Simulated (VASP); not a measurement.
# K (P4/mmm) in VASP: notebook

The runs below take K through single point, with r2SCAN.

All numbers are computed with VASP 6.6.1; they aren't measurements. Logs are shortened: lines on timing, memory, paths and dates and some standing lists are left out, and cuts for length are marked.

### Step 1. The cell of the first run

The structure is tetragonal, space group P4/mmm (No. 123). The conventional cell has a = 4.382 Å, b = 4.382 Å, c = 3.948 Å, α = 90.00°, β = 90.00°, γ = 90.00°. Within 5.2 Å of K (site symmetry 4/mmm) lie 6 K at 3.95 to 4.38 Å.

### Step 2. Single point, r2SCAN (75.82 Å³/atom)

POSCAR reads:

```
K
1.0
    4.3820637586      0.0000000000      0.0000000000
    0.0000000000      4.3820637586      0.0000000000
    0.0000000000      0.0000000000      3.9482394465
K
1
Direct
    0.0000000000      0.0000000000      0.0000000000
```

INCAR.step1 reads:

```
SYSTEM = K
PREC = Accurate
ENCUT = 520
ISMEAR = 0
SIGMA = 0.15
LREAL = .False.
LASPH = .True.
NELM = 60
NBANDS = 10
GGA = PE
ALGO = Normal
EDIFF = 1E-4
LWAVE = .True.
LCHARG = .False.
```

INCAR.step2 reads:

```
SYSTEM = K
PREC = Accurate
ENCUT = 520
EDIFF = 1E-6
ISMEAR = 0
SIGMA = 0.15
LREAL = .False.
LASPH = .True.
NELM = 60
ALGO = Normal
ISIF = 2
LWAVE = .False.
LCHARG = .False.
METAGGA = R2SCAN
LMIXTAU = .True.
NBANDS = 10
ISTART = 1
```

KPOINTS reads:

```
Automatic mesh
0
Gamma
  12 12 12
  0 0 0
```

Potentials or basis: VASP PAW PBE potentials, release 64 (K_sv).

On the command line:

```
$ cat potpaw_PBE.64/K_sv/POTCAR > POTCAR
$ cp INCAR.step1 INCAR
$ mpirun -np 1 vasp_std > vasp.out
$ cp INCAR.step2 INCAR
$ mpirun -np 1 vasp_std > vasp.out
```

OUTCAR:

```text
SYSTEM = K
   PREC = Accurate
   ENCUT = 520
   EDIFF = 1E-6
   ISMEAR = 0
   LREAL = .False.
   LASPH = .True.
   NELM = 60
   ISIF = 2
   METAGGA = R2SCAN
   ISTART = 1

 ion  position               nearest neighbor table
   1  0.000  0.000  0.000-

  LATTYP: Found a simple tetragonal cell.
 ALAT       =     4.3820637586
 C/A-ratio  =     0.9010000000

  Lattice vectors:

 A1 = (   4.3820637586,   0.0000000000,   0.0000000000)
 A2 = (   0.0000000000,   4.3820637586,   0.0000000000)
 A3 = (   0.0000000000,   0.0000000000,   3.9482394465)

Analysis of symmetry for initial positions (statically):
=====================================================================
 Subroutine PRICEL returns:
 Original cell was already a primitive cell.

 Routine SETGRP: Setting up the symmetry group for a
 simple tetragonal supercell.

 Subroutine GETGRP returns: Found 16 space group operations
 (whereof 16 operations were pure point group operations)
 out of a pool of 16 trial point group operations.

The static configuration has the point symmetry D_4h.

Analysis of symmetry for dynamics (positions and initial velocities):
=====================================================================
 Subroutine PRICEL returns:
 Original cell was already a primitive cell.

 Routine SETGRP: Setting up the symmetry group for a
 simple tetragonal supercell.

 Subroutine GETGRP returns: Found 16 space group operations
 (whereof 16 operations were pure point group operations)
 out of a pool of 16 trial point group operations.

The dynamic configuration has the point symmetry D_4h.

 Subroutine INISYM returns: Found 16 space group operations
 (whereof 16 operations are pure point group operations),
 and found     1 'primitive' translations

----------------------------------------------------------------------------------------

                                     Primitive cell

  volume of cell :      75.8160

  direct lattice vectors                    reciprocal lattice vectors
     4.382063759  0.000000000  0.000000000     0.228202978  0.000000000  0.000000000
     0.000000000  4.382063759  0.000000000     0.000000000  0.228202978  0.000000000
     0.000000000  0.000000000  3.948239447     0.000000000  0.000000000  0.253277445

  length of vectors
     4.382063759  4.382063759  3.948239447     0.228202978  0.228202978  0.253277445

  position of ions in fractional coordinates (direct lattice)
     0.000000000  0.000000000  0.000000000

  ion indices of the primitive-cell ions
   primitive index   ion index
                 1           1

----------------------------------------------------------------------------------------

 KPOINTS: Automatic mesh

Automatic generation of k-mesh.
 Grid dimensions read from file:
 generate k-points for:   12   12   12

 Generating k-lattice:

  Cartesian coordinates                     Fractional coordinates (reciprocal lattice)
     0.019016915  0.000000000  0.000000000     0.083333333  0.000000000  0.000000000
     0.000000000  0.019016915  0.000000000     0.000000000  0.083333333  0.000000000
     0.000000000  0.000000000  0.021106454     0.000000000  0.000000000  0.083333333

  Length of vectors
     0.019016915  0.019016915  0.021106454

  Shift w.r.t. Gamma in fractional coordinates (k-lattice)
     0.000000000  0.000000000  0.000000000

 Subroutine IBZKPT returns following result:
 ===========================================

 Found    196 irreducible k-points:

 Following reciprocal coordinates:
            Coordinates               Weight
  0.000000  0.000000  0.000000      1.000000
  0.083333  0.000000  0.000000      4.000000
  0.166667  0.000000  0.000000      4.000000
  0.250000  0.000000  0.000000      4.000000
  0.333333  0.000000  0.000000      4.000000
  0.416667  0.000000  0.000000      4.000000
[... 16 lines left out ...]
  0.333333  0.333333  0.000000      4.000000
  0.416667  0.333333  0.000000      8.000000
 [... further k-points ...]
   k-points           NKPTS =    196   k-points in BZ     NKDIM =    196   number of bands    NBANDS=     10
   number of dos      NEDOS =    301   number of ions     NIONS =      1
   total plane-waves  NPLWV =  38880
   dimension x,y,z NGX =    36 NGY =   36 NGZ =   30
   dimension x,y,z NGXF=    72 NGYF=   72 NGZF=   60
   ions per type =               1
   NGX,Y,Z   is equivalent  to a cutoff of  13.66, 13.66, 12.63 a.u.
   NGXF,Y,Z  is equivalent  to a cutoff of  27.32, 27.32, 25.26 a.u.
 SYSTEM =  K
   PREC   = accura    normal or accurate (medium, high low for compatibility)
   ISTART =      1    job   : 0-new  1-cont  2-samecut
   ICHARG =      0    charge: 1-file 2-atom 10-const
   ISPIN  =      1    spin polarized calculation?
   LNONCOLLINEAR =      F non collinear calculations
   LSORBIT =      F    spin-orbit coupling
   LASPH  =      T    aspherical Exc in radial PAW
   ENCUT  =  520.0 eV  38.22 Ry    6.18 a.u.   8.15  8.15  7.34*2*pi/ulx,y,z
   NELM   =     60;   NELMIN=  2; NELMDL=  0     # of ELM steps
   EDIFF  = 0.1E-05   stopping-criterion for ELM
   LREAL  =      F    real-space projection
   EDIFFG = 0.1E-04   stopping-criterion for IOM
   NSW    =      0    number of steps for IOM
   IBRION =     -1    ionic relax: 0-MD 1-quasi-New 2-CG
   NFREE  =      0    steps in history (QN), initial steepest desc. (CG)
   ISIF   =      2    stress and relaxation
   ISYM   =      2    0-nonsym 1-usesym 2-fastsym
   POTIM  = 0.5000    time-step for ionic-motion
   TEBEG  =    0.0;   TEEND  =   0.0 temperature during run
   PSTRESS=    0.0 pullay stress
   NELECT =       9.0000    total number of electrons
   NUPDOWN=      -1.0000    fix difference up-down
   EMIN   =  10.00;   EMAX   =-10.00  energy-range for DOS
   EFERMI =   0.00;   METHOD = LEGACY
   ISMEAR =     0;   SIGMA  =   0.15  broadening in eV -4-tet -1-fermi 0-gaus
   EFERMI_NEDOS =   21; number of points for ismear=-14 and -15
   IALGO  =     38    algorithm
   IMIX   =      4    mixing-type and parameters
     AMIX     =   0.40;   BMIX     =  1.00
     AMIX_MAG =   1.60;   BMIX_MAG =  1.00
  volume/ion in A,a.u.               =      75.82       511.63
  Fermi-wavevector in a.u.,A,eV,Ry     =   0.804579  1.520434  8.807696  0.647347
  Thomas-Fermi vector in A             =   1.912662
   LORBIT       =      0    0 simple, 1 ext, 2 COOP (PROOUT), +10 PAW based schemes
   METAGGA = R2SCAN    functional components
   LHFCALC =     F    Hartree Fock is set to
   AEXX    =    0.0000 exact exchange contribution
   IVDW    =     0    specifies the selected vdW correction
   LEPSILON=     F    determine dielectric tensor
   LRPA    =     F    only Hartree local field effects (RPA)
 non-spin polarized calculation
 Gauss-broadening in eV      SIGMA  =   0.15
  energy-cutoff  :      520.00
  volume of cell :       75.82
 maximum number of plane-waves:      2068
 NGX is ok and might be reduce to    36

 number of electron       8.9999999 magnetization

 Free energy of the ion-electron system (eV)
  ---------------------------------------------------
  ext. energy  EPLUGINS =         0.00000000
  ---------------------------------------------------
  free energy    TOTEN  =        -5.88519336 eV

  energy without entropy =       -5.87581993  energy(sigma->0) =       -5.88050665

 E-fermi :  -0.0898     XC(G=0):  -5.8175

 val. band max:       -0.1090063119   @ k =   0.5000   0.0000   0.0833
 cond. band min:      -0.0764233189   @ k =   0.2500   0.2500   0.3333
 fundamental gap:      0.0325829931
 Fermi energy:        -0.0898172783

 k-point     1 :       0.0000    0.0000    0.0000
  band No.  band energies     occupation
      1     -34.0215      2.00000
      2     -16.6798      2.00000
      3     -16.6798      2.00000
      4     -16.6678      2.00000
      5      -2.3465      2.00000
      6       2.9241      0.00000
      7       3.2036      0.00000
      8       6.4086      0.00000
      9       6.4138      0.00000
     10       6.4138      0.00000

 k-point     2 :       0.0833    0.0000    0.0000
  band No.  band energies     occupation
      1     -34.0213      2.00000
      2     -16.6846      2.00000
      3     -16.6793      2.00000
      4     -16.6675      2.00000
      5      -2.2801      2.00000
      6       2.8552      0.00000
      7       3.2007      0.00000
      8       5.9617      0.00000
      9       6.2308      0.00000
     10       6.6626      0.00000

 k-point     3 :       0.1667    0.0000    0.0000
  band No.  band energies     occupation
      1     -34.0207      2.00000
      2     -16.6978      2.00000
      3     -16.6782      2.00000
      4     -16.6665      2.00000
      5      -2.0829      2.00000
      6       2.5493      0.00000
      7       3.2573      0.00000
      8       5.5666      0.00000
      9       6.0062      0.00000
     10       6.3754      0.00000

 k-point     4 :       0.2500    0.0000    0.0000
  band No.  band energies     occupation
      1     -34.0199      2.00000
      2     -16.7158      2.00000
      3     -16.6766      2.00000
      4     -16.6652      2.00000
      5      -1.7608      2.00000
      6       1.9874      0.00000
      7       3.3819      0.00000
      8       5.2413      0.00000
      9       6.0392      0.00000
     10       6.0863      0.00000

 k-point     5 :       0.3333    0.0000    0.0000
  band No.  band energies     occupation
      1     -34.0191      2.00000
      2     -16.7336      2.00000
      3     -16.6750      2.00000
      4     -16.6639      2.00000
      5      -1.3227      2.00000
      6       1.2853      0.00000
      7       3.5288      0.00000
      8       4.9991      0.00000
      9       5.8562      0.00000
     10       6.3197      0.00000

 k-point     6 :       0.4167    0.0000    0.0000
  band No.  band energies     occupation
      1     -34.0184      2.00000
      2     -16.7466      2.00000
      3     -16.6739      2.00000
      4     -16.6629      2.00000
      5      -0.7803      2.00000
      6       0.5520      0.00000
      7       3.6493      0.00000
      8       4.8497      0.00000
      9       5.7106      0.00000
     10       6.7136      0.00000
[... 183 lines left out ...]
 k-point    21 :       0.4167    0.2500    0.0000
  band No.  band energies     occupation
      1     -34.0168      2.00000
      2     -16.7421      2.00000
      3     -16.7085      2.00000
      4     -16.6604      2.00000
      5      -0.2741      1.91775
      6       1.0297      0.00000
      7       3.0439      0.00000
      8       3.7785      0.00000
      9       5.8524      0.00000
     10       6.3529      0.00000

 k-point    22 :       0.5000    0.2500    0.0000
  band No.  band energies     occupation
      1     -34.0166      2.00000
      2     -16.7467      2.00000
      3     -16.7079      2.00000
      4     -16.6601      2.00000
      5       0.2038      0.00563
      6       0.4843      0.00000
      7       3.3591      0.00000
      8       3.4754      0.00000
      9       5.8079      0.00000
     10       6.3653      0.00000

 k-point    23 :       0.3333    0.3333    0.0000
  band No.  band energies     occupation
      1     -34.0166      2.00000
      2     -16.7279      2.00000
      3     -16.7265      2.00000
      4     -16.6601      2.00000
      5      -0.3888      1.99519
      6       1.9747      0.00000
      7       2.1320      0.00000
      8       3.7868      0.00000
      9       6.0008      0.00000
     10       6.1572      0.00000

 k-point    24 :       0.4167    0.3333    0.0000
  band No.  band energies     occupation
      1     -34.0160      2.00000
      2     -16.7398      2.00000
      3     -16.7256      2.00000
      4     -16.6591      2.00000
      5       0.0855      0.09829
      6       1.3810      0.00000
      7       2.4511      0.00000
      8       3.4233      0.00000
      9       5.9276      0.00000
     10       6.1440      0.00000

 [... further k-points ...]

------------------------ aborting loop because EDIFF is reached ----------------------------------------

  FORCE on cell =-STRESS in cart. coord.  units (eV):
  Direction    XX          YY          ZZ          XY          YZ          ZX
  --------------------------------------------------------------------------------------
  -------------------------------------------------------------------------------------
  Total       -0.1157852     -0.1157852      0.4667282      0.0000000     -0.0000000     -0.0000000
  in kB       -2.4468241     -2.4468241      9.8631068      0.0000000     -0.0000000     -0.0000000
  external PRESSURE =       1.6564862 kB  Pullay stress =       0.0000000 kB

 VOLUME and BASIS-vectors are now :
 -----------------------------------------------------------------------------
  energy-cutoff  :      520.00
  volume of cell :       75.82
      direct lattice vectors                 reciprocal lattice vectors
     4.382063759  0.000000000  0.000000000     0.228202978  0.000000000  0.000000000
     0.000000000  4.382063759  0.000000000     0.000000000  0.228202978  0.000000000
     0.000000000  0.000000000  3.948239447     0.000000000  0.000000000  0.253277445

 POSITION                                       TOTAL-FORCE (eV/Angst)
 -----------------------------------------------------------------------------------
      0.00000      0.00000      0.00000         0.000000      0.000000      0.000000
 -----------------------------------------------------------------------------------
    total drift:                                0.000000      0.000000     -0.000000

  FREE ENERGIE OF THE ION-ELECTRON SYSTEM (eV)
  ---------------------------------------------------
  free  energy   TOTEN  =        -5.8851933634 eV

  energy  without entropy=       -5.8758199313  energy(sigma->0) =       -5.88050665
```

Run time: 5.6 min. Hardware: 1 thread of Intel Xeon Platinum 8488C (Sapphire Rapids), shared host; peak memory 0.29 GiB.

Results:

| Item | Value |
| --- | --- |
| Free energy | -5.8852 eV |
| Pressure | 0.2 GPa |
| Band gap on the k mesh | zero (an odd number of electrons rules out a gap without spin polarisation) |

Levels at points of the mesh, in eV from the Fermi level:
```tsv
k point	band 2	band 3	band 4	band 5	band 6	band 7
(0.00, 0.00, 0.00)	-16.59	-16.59	-16.58	-2.26	3.01	3.29
(0.50, 0.00, 0.00)	-16.66	-16.58	-16.57	-0.07	-0.05	3.79
(0.50, 0.50, 0.00)	-16.65	-16.65	-16.57	1.03	2.05	2.05
(0.00, 0.00, 0.50)	-16.76	-16.57	-16.57	0.37	0.51	4.05
(0.50, 0.00, 0.50)	-16.75	-16.64	-16.57	1.16	2.53	2.66
(0.50, 0.50, 0.50)	-16.74	-16.63	-16.63	2.30	2.30	2.79
```

Caveat: the PAW data sets were made with another functional, which shifts forces and pressure a little.

### Step 3. Single point, r2SCAN (75.82 Å³/atom)

POSCAR reads:

```
K
1.0
    3.8132828299      0.0000000000      0.0000000000
    0.0000000000      3.8132828299      0.0000000000
    0.0000000000      0.0000000000      5.2139016133
K
1
Direct
    0.0000000000      0.0000000000      0.0000000000
```

INCAR.step1 is that of step 2.

INCAR.step2 is that of step 2.

KPOINTS reads:

```
regular mesh
0
Gamma
  12 12 12
  0 0 0
```

Potentials or basis: VASP PAW PBE potentials, release 64 (K_sv).

On the command line:

```
$ cat potpaw_PBE.64/K_sv/POTCAR > POTCAR
$ cp INCAR.step1 INCAR
$ mpirun -np 1 vasp_std > vasp.out
$ cp INCAR.step2 INCAR
$ mpirun -np 1 vasp_std > vasp.out
```

Run time: 5 min. Hardware: 1 thread of Intel Xeon Platinum 8488C (Sapphire Rapids), shared host; peak memory 0.28 GiB.

The run converged. Its results:

```
Free energy            : -5.7478 eV
Pressure               : 0.6 GPa
Band gap on the k mesh : zero (an odd number of electrons rules out a gap without spin polarisation)
```

Stress tensor (GPa, compression positive):
```
 1.61  0.00  0.00
 0.00  1.61  0.00
 0.00  0.00 -1.33
```

Levels at points of the mesh, in eV from the Fermi level:
| k point | band 1 | band 2 | band 3 | band 4 | band 5 | band 6 | band 7 | band 8 | band 9 |
| --- | --- | --- | --- | --- | --- | --- | --- | --- | --- |
| (0.00, 0.00, 0.00) | -34.07 | -16.73 | -16.68 | -16.68 | -2.29 | 2.24 | 3.34 | 3.99 | 6.58 |
| (0.50, 0.00, 0.00) | -34.05 | -16.93 | -16.70 | -16.66 | 0.51 | 0.74 | 3.38 | 3.80 | 5.53 |
| (0.50, 0.50, 0.00) | -34.03 | -16.89 | -16.89 | -16.68 | 1.08 | 3.60 | 3.60 | 3.74 | 4.49 |
| (0.00, 0.00, 0.50) | -34.07 | -16.75 | -16.68 | -16.68 | -0.94 | -0.48 | 3.47 | 5.40 | 6.15 |
| (0.50, 0.00, 0.50) | -34.05 | -16.93 | -16.72 | -16.66 | 1.16 | 1.78 | 2.11 | 2.49 | 5.61 |
| (0.50, 0.50, 0.50) | -34.03 | -16.89 | -16.89 | -16.69 | 1.50 | 3.04 | 3.04 | 4.98 | 5.13 |

Caveat: the PAW data sets were made with another functional, which shifts forces and pressure a little.

The gap in the log of VASP goes by the Fermi energy; the results here count the filled bands.